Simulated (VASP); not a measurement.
Set up this calculation in VASP 6.6.1, as the native input.

| Item | Value |
| --- | --- |
| Task | single point |
| Functional | PBE |
| Potentials or basis | VASP PAW PBE potentials, release 64 (Ti_sv, Si) |
| Cutoff | 400 eV |
| k mesh | 9 × 9 × 1 |
| Occupations | gaussian, width 0.1 eV |
| Spin | no spin polarisation |
| Dipole correction | yes |
| Further INCAR settings | ALGO = Normal; EDIFF = 1e-06; NBANDS = 28; NELMDL = -8 |

The structure of Ti3Si lies in POSCAR:

```
Ti3Si
1.0
    2.9075446931      0.0000000000      0.0000000000
    0.0000000000      2.9075446931      0.0000000000
    0.0000000000      0.0000000000     19.3059825779
Ti Si
3 1
Direct
    0.5000000000      0.5000000000      0.2071896617
    0.0000000000      0.0000000000      0.3057583565
    0.5000000000      0.5000000000      0.4043297225
    0.5000000000      0.5000000000      0.5431346923
```

One way to write it, as run:

INCAR

```
PREC = Accurate
ENCUT = 400
EDIFF = 1E-6
ISMEAR = 0
SIGMA = 0.1
LREAL = F
LASPH = T
NELM = 120
ALGO = Normal
ISIF = 2
LWAVE = F
LCHARG = F
LDIPOL = T
IDIPOL = 3
DIPOL = 0.5 0.5 0.365
GGA = PE
NBANDS = 28
GGA_COMPAT = F
NELMDL = -8
```

KPOINTS

```
Automatic mesh
0
Gamma
  9 9 1
```

Potentials or basis: VASP PAW PBE potentials, release 64 (Ti_sv, Si).

Command:

```sh
$ cat potpaw_PBE.64/Ti_sv/POTCAR potpaw_PBE.64/Si/POTCAR > POTCAR
$ mpirun -np 1 vasp_std > vasp.out
```

It gave:

```yaml
Largest_force: 0.288 eV/Å
Band_gap_on_the_k_mesh: zero (bands 20 and 21 overlap by 0.21 eV)
```

It took 71 s on 1 thread of Intel Xeon 8481C, on a shared host, peak memory 0.23 GiB.
